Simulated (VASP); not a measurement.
# AlP (R3m) in VASP: single point with PBE

Aim: the single point of AlP with PBE.

Everything below comes from runs of VASP 6.6.1. Logs are shortened: lines on timing, memory, paths and dates and some standing lists are left out, and cuts for length are marked.

## 1. The cell of the first run

The typed cell holds 2 atoms: a = 3.893 Å, b = 3.893 Å, c = 3.894 Å, α = 119.98°, β = 60.02°, γ = 120.00°.

## 2. Single point, PBE

The input, INCAR:

```
ALGO = Normal
EDIFF = 1E-6
ENCUT = 500
GGA = PE
GGA_COMPAT = F
ISIF = 2
ISMEAR = 0
ISYM = 0
LASPH = T
LCHARG = T
LELF = T
LREAL = F
LVHAR = T
LWAVE = F
NBANDS = 11
NELM = 120
PREC = Accurate
SIGMA = 0.02
```

The input, KPOINTS:

```
k-points
0
Gamma
  9 9 8
```

The input, POSCAR:

```
AlP
1.0
    3.8926748886      0.0000000000      0.0000000000
   -1.9463374443      3.3711553422      0.0000000000
    1.9463374443     -1.1237184474      3.1805503815
Al P
1 1
Direct
    0.0000000000      0.0000000000      0.0000000000
    0.7500000000      0.2500000000      0.7500000000
```

Potentials or basis: VASP PAW PBE potentials, release 64 (Al, P).

On the command line:

```
$ cat potpaw_PBE.64/Al/POTCAR potpaw_PBE.64/P/POTCAR > POTCAR
$ mpirun -np 1 vasp_std > vasp.out
```

OUTCAR:

```text
EDIFF = 1E-6
   ENCUT = 500
   GGA = PE
   ISIF = 2
   ISMEAR = 0
   ISYM = 0
   LASPH = T
   LREAL = F
   NELM = 120
   PREC = Accurate

 ion  position               nearest neighbor table
   1  0.000  0.000  0.000-   2 2.38   2 2.38   2 2.38   2 2.39
   2  0.750  0.250  0.750-   1 2.38   1 2.38   1 2.38   1 2.39

IMPORTANT INFORMATION: All symmetrisations will be switched off!
NOSYMM: (Re-)initialisation of all symmetry stuff for point group C_1.

----------------------------------------------------------------------------------------

                                     Primitive cell

  volume of cell :      41.7378

  direct lattice vectors                    reciprocal lattice vectors
     3.892674889  0.000000000  0.000000000     0.256892761  0.148317105 -0.104803664
    -1.946337444  3.371155342  0.000000000     0.000000000  0.296634209  0.104803664
     1.946337444 -1.123718447  3.180550381     0.000000000  0.000000000  0.314410992

  length of vectors
     3.892674889  3.892674889  3.894467014     0.314603977  0.314603977  0.314410992

  position of ions in fractional coordinates (direct lattice)
     0.000000000  0.000000000  0.000000000
     0.750000000  0.250000000  0.750000000

  ion indices of the primitive-cell ions
   primitive index   ion index
                 1           1
                 2           2

----------------------------------------------------------------------------------------

 KPOINTS: k-points

Automatic generation of k-mesh.
 Grid dimensions read from file:
 generate k-points for:    9    9    8

 Generating k-lattice:

  Cartesian coordinates                     Fractional coordinates (reciprocal lattice)
     0.028543640  0.016479678 -0.011644852     0.111111111  0.000000000 -0.000000000
     0.000000000  0.032959357  0.011644852     0.000000000  0.111111111  0.000000000
     0.000000000  0.000000000  0.039301374     0.000000000  0.000000000  0.125000000

  Length of vectors
     0.034955997  0.034955997  0.039301374

  Shift w.r.t. Gamma in fractional coordinates (k-lattice)
     0.000000000  0.000000000  0.000000000

 -----------------------------------------------------------------------------
|                                                                             |
|           W    W    AA    RRRRR   N    N  II  N    N   GGGG   !!!           |
|           W    W   A  A   R    R  NN   N  II  NN   N  G    G  !!!           |
|           W    W  A    A  R    R  N N  N  II  N N  N  G       !!!           |
|           W WW W  AAAAAA  RRRRR   N  N N  II  N  N N  G  GGG   !            |
|           WW  WW  A    A  R   R   N   NN  II  N   NN  G    G                |
|           W    W  A    A  R    R  N    N  II  N    N   GGGG   !!!           |
|                                                                             |
|     Your reciprocal lattice and k-lattice belong to different lattice       |
|     classes:                                                                |
|                                                                             |
|        The reciprocal lattice is rhombohedral (trigonal),                   |
|        whereas your k-lattice is base-centered monoclinic.                  |
|                                                                             |
|     Results are often still useful ...                                      |
|                                                                             |
 -----------------------------------------------------------------------------

 WARNING: IBZKPT: internal override: KBLOWUP is changed to .FALSE.
      ... skipping the blow-up phase ...

 Subroutine IBZKPT returns following result:
 ===========================================

 Found    325 irreducible k-points:

 Following reciprocal coordinates:
            Coordinates               Weight
  0.000000  0.000000  0.000000      1.000000
  0.111111  0.000000 -0.000000      2.000000
  0.222222 -0.000000 -0.000000      2.000000
  0.333333  0.000000 -0.000000      2.000000
  0.444444 -0.000000 -0.000000      2.000000
  0.000000  0.111111  0.000000      2.000000
[... 16 lines left out ...]
 -0.111111  0.222222  0.000000      2.000000
  0.000000  0.333333  0.000000      2.000000
 [... further k-points ...]
   k-points           NKPTS =    325   k-points in BZ     NKDIM =    325   number of bands    NBANDS=     11
   number of dos      NEDOS =    301   number of ions     NIONS =      2
   total plane-waves  NPLWV =  21952
   dimension x,y,z NGX =    28 NGY =   28 NGZ =   28
   dimension x,y,z NGXF=    56 NGYF=   56 NGZF=   56
   ions per type =               1   1
   NGX,Y,Z   is equivalent  to a cutoff of  11.96, 11.96, 11.95 a.u.
   NGXF,Y,Z  is equivalent  to a cutoff of  23.92, 23.92, 23.91 a.u.
 SYSTEM =  unknown system
   PREC   = accura    normal or accurate (medium, high low for compatibility)
   ISTART =      0    job   : 0-new  1-cont  2-samecut
   ICHARG =      2    charge: 1-file 2-atom 10-const
   ISPIN  =      1    spin polarized calculation?
   LNONCOLLINEAR =      F non collinear calculations
   LSORBIT =      F    spin-orbit coupling
   LASPH  =      T    aspherical Exc in radial PAW
   ENCUT  =  500.0 eV  36.75 Ry    6.06 a.u.   7.10  7.10  7.10*2*pi/ulx,y,z
   NELM   =    120;   NELMIN=  2; NELMDL= -5     # of ELM steps
   EDIFF  = 0.1E-05   stopping-criterion for ELM
   LREAL  =      F    real-space projection
   EDIFFG = 0.1E-04   stopping-criterion for IOM
   NSW    =      0    number of steps for IOM
   IBRION =     -1    ionic relax: 0-MD 1-quasi-New 2-CG
   NFREE  =      0    steps in history (QN), initial steepest desc. (CG)
   ISIF   =      2    stress and relaxation
   ISYM   =      0    0-nonsym 1-usesym 2-fastsym
   POTIM  = 0.5000    time-step for ionic-motion
   TEBEG  =    0.0;   TEEND  =   0.0 temperature during run
   PSTRESS=    0.0 pullay stress
   NELECT =       8.0000    total number of electrons
   NUPDOWN=      -1.0000    fix difference up-down
   EMIN   =  10.00;   EMAX   =-10.00  energy-range for DOS
   EFERMI =   0.00;   METHOD = LEGACY
   ISMEAR =     0;   SIGMA  =   0.02  broadening in eV -4-tet -1-fermi 0-gaus
   EFERMI_NEDOS =   21; number of points for ismear=-14 and -15
   IALGO  =     38    algorithm
   IMIX   =      4    mixing-type and parameters
     AMIX     =   0.40;   BMIX     =  1.00
     AMIX_MAG =   1.60;   BMIX_MAG =  1.00
  volume/ion in A,a.u.               =      20.87       140.83
  Fermi-wavevector in a.u.,A,eV,Ry     =   0.943905  1.783722 12.122209  0.890957
  Thomas-Fermi vector in A             =   2.071658
   LORBIT       =      0    0 simple, 1 ext, 2 COOP (PROOUT), +10 PAW based schemes
   GGA     = PE    functional components
   LHFCALC =     F    Hartree Fock is set to
   AEXX    =    0.0000 exact exchange contribution
   IVDW    =     0    specifies the selected vdW correction
   LEPSILON=     F    determine dielectric tensor
   LRPA    =     F    only Hartree local field effects (RPA)
 non-spin polarized calculation
 Gauss-broadening in eV      SIGMA  =   0.02
  energy-cutoff  :      500.00
  volume of cell :       41.74
 maximum number of plane-waves:      1075
   NGX = 15   NGY = 15   NGZ = 15

 number of electron       8.0000001 magnetization

 Free energy of the ion-electron system (eV)
  ---------------------------------------------------
  ext. energy  EPLUGINS =         0.00000000
  ---------------------------------------------------
  free energy    TOTEN  =       -10.37737834 eV

  energy without entropy =      -10.37737834  energy(sigma->0) =      -10.37737834

 E-fermi :   4.4759     XC(G=0):  -9.1109

 val. band max:        4.3511417736   @ k =   0.0000   0.0000   0.0000
 cond. band min:       6.0537927742   @ k =  -0.4444   0.4444   0.0000
 fundamental gap:      1.7026510006
 Fermi energy:         4.4758706618

 k-point     1 :       0.0000    0.0000    0.0000
  band No.  band energies     occupation
      1      -7.0114      2.00000
      2       4.3486      2.00000
      3       4.3511      2.00000
      4       4.3511      2.00000
      5       7.4401      0.00000
      6       8.8703      0.00000
      7       8.8797      0.00000
      8       8.8798      0.00000
      9      13.1564      0.00000
     10      13.1564      0.00000
     11      14.4660      0.00000

 k-point     2 :       0.1111    0.0000   -0.0000
  band No.  band energies     occupation
      1      -6.8787      2.00000
      2       3.3397      2.00000
      3       4.2319      2.00000
      4       4.2339      2.00000
      5       7.8977      0.00000
      6       9.0983      0.00000
      7       9.1068      0.00000
      8       9.2041      0.00000
      9      12.7434      0.00000
     10      12.7450      0.00000
     11      15.0361      0.00000

 k-point     3 :       0.2222   -0.0000   -0.0000
  band No.  band energies     occupation
      1      -6.4998      2.00000
      2       1.6397      2.00000
      3       3.9805      2.00000
      4       3.9819      2.00000
      5       7.6736      0.00000
      6       9.4357      0.00000
      7       9.4438      0.00000
      8      10.7101      0.00000
      9      12.5293      0.00000
     10      12.5338      0.00000
     11      14.7728      0.00000

 k-point     4 :       0.3333    0.0000   -0.0000
  band No.  band energies     occupation
      1      -5.9543      2.00000
      2       0.0889      2.00000
      3       3.7481      2.00000
      4       3.7488      2.00000
      5       7.3054      0.00000
      6       9.3721      0.00000
      7       9.3794      0.00000
      8      12.1488      0.00000
      9      13.4211      0.00000
     10      13.4286      0.00000
     11      14.5456      0.00000

 k-point     5 :       0.4444   -0.0000   -0.0000
  band No.  band energies     occupation
      1      -5.4732      2.00000
      2      -0.9189      2.00000
      3       3.6177      2.00000
      4       3.6180      2.00000
      5       7.0960      0.00000
      6       9.1873      0.00000
      7       9.1945      0.00000
      8      12.5439      0.00000
      9      15.1152      0.00000
     10      15.1246      0.00000
     11      15.6048      0.00000
[... 211 lines left out ...]
 k-point    21 :      -0.3333    0.2222    0.0000
  band No.  band energies     occupation
      1      -5.9047      2.00000
      2       0.8466      2.00000
      3       2.8063      2.00000
      4       2.9929      2.00000
      5       7.3219      0.00000
      6       8.5101      0.00000
      7      10.8936      0.00000
      8      11.3949      0.00000
      9      13.4645      0.00000
     10      14.7418      0.00000
     11      17.1271      0.00000

 k-point    22 :      -0.2222    0.2222    0.0000
  band No.  band energies     occupation
      1      -6.3254      2.00000
      2       1.8638      2.00000
      3       3.2645      2.00000
      4       3.2679      2.00000
      5       7.4435      0.00000
      6       8.6853      0.00000
      7      10.9201      0.00000
      8      10.9233      0.00000
      9      11.7511      0.00000
     10      14.0728      0.00000
     11      17.2995      0.00000

 k-point    23 :      -0.1111    0.2222    0.0000
  band No.  band energies     occupation
      1      -6.5363      2.00000
      2       2.1100      2.00000
      3       3.6528      2.00000
      4       3.7499      2.00000
      5       8.1284      0.00000
      6       8.8851      0.00000
      7      10.0324      0.00000
      8      10.1160      0.00000
      9      11.8456      0.00000
     10      13.4324      0.00000
     11      15.8189      0.00000

 k-point    24 :       0.0000    0.3333    0.0000
  band No.  band energies     occupation
      1      -5.9543      2.00000
      2       0.0889      2.00000
      3       3.7481      2.00000
      4       3.7488      2.00000
      5       7.3054      0.00000
      6       9.3721      0.00000
      7       9.3794      0.00000
      8      12.1488      0.00000
      9      13.4211      0.00000
     10      13.4286      0.00000
     11      14.5456      0.00000

 [... further k-points ...]

------------------------ aborting loop because EDIFF is reached ----------------------------------------

  FORCE on cell =-STRESS in cart. coord.  units (eV):
  Direction    XX          YY          ZZ          XY          YZ          ZX
  --------------------------------------------------------------------------------------
  -------------------------------------------------------------------------------------
  Total        0.0025578      0.0025396     -0.0271638     -0.0000212     -0.0008385      0.0014553
  in kB        0.0981871      0.0974879     -1.0427307     -0.0008124     -0.0321855      0.0558655
  external PRESSURE =      -0.2823519 kB  Pullay stress =       0.0000000 kB

 VOLUME and BASIS-vectors are now :
 -----------------------------------------------------------------------------
  energy-cutoff  :      500.00
  volume of cell :       41.74
      direct lattice vectors                 reciprocal lattice vectors
     3.892674889  0.000000000  0.000000000     0.256892761  0.148317105 -0.104803664
    -1.946337444  3.371155342  0.000000000     0.000000000  0.296634209  0.104803664
     1.946337444 -1.123718447  3.180550381     0.000000000  0.000000000  0.314410992

 POSITION                                       TOTAL-FORCE (eV/Angst)
 -----------------------------------------------------------------------------------
      0.00000      0.00000      0.00000         0.000054     -0.000031      0.005963
      3.89267      0.00000      2.38541        -0.000054      0.000031     -0.005963
 -----------------------------------------------------------------------------------
    total drift:                               -0.000000      0.000000      0.000001

  FREE ENERGIE OF THE ION-ELECTRON SYSTEM (eV)
  ---------------------------------------------------
  free  energy   TOTEN  =       -10.3773783411 eV

  energy  without entropy=      -10.3773783411  energy(sigma->0) =      -10.37737834
```

It took 1.8 min on 1 thread of Intel Xeon Platinum 8259CL at 2.50GHz (Skylake/Cascade Lake), shared host; peak memory 0.25 GiB.

What came out:

| Property | Result |
| --- | --- |
| Free energy | -10.3774 eV |
| Pressure | 0.0 GPa |
| Largest force | 0.006 eV/Å |
| Band gap on the k mesh | 1.70 eV (least direct gap 3.09 eV) |

Forces on the atoms (eV/Å):
```
Al   0.000  0.000  0.006
P    0.000  0.000 -0.006
```

Levels at points of the mesh, in eV from the valence-band top:
```csv
k point,band 1,band 2,band 3,band 4,band 5,band 6,band 7,band 8,band 9
"(0.00, 0.00, 0.00)",-11.36,0.00,0.00,0.00,3.09,4.52,4.53,4.53,8.81
"(0.00, 0.00, 0.50)",-9.75,-5.42,-0.75,-0.75,2.73,4.81,4.81,8.21,11.45
```
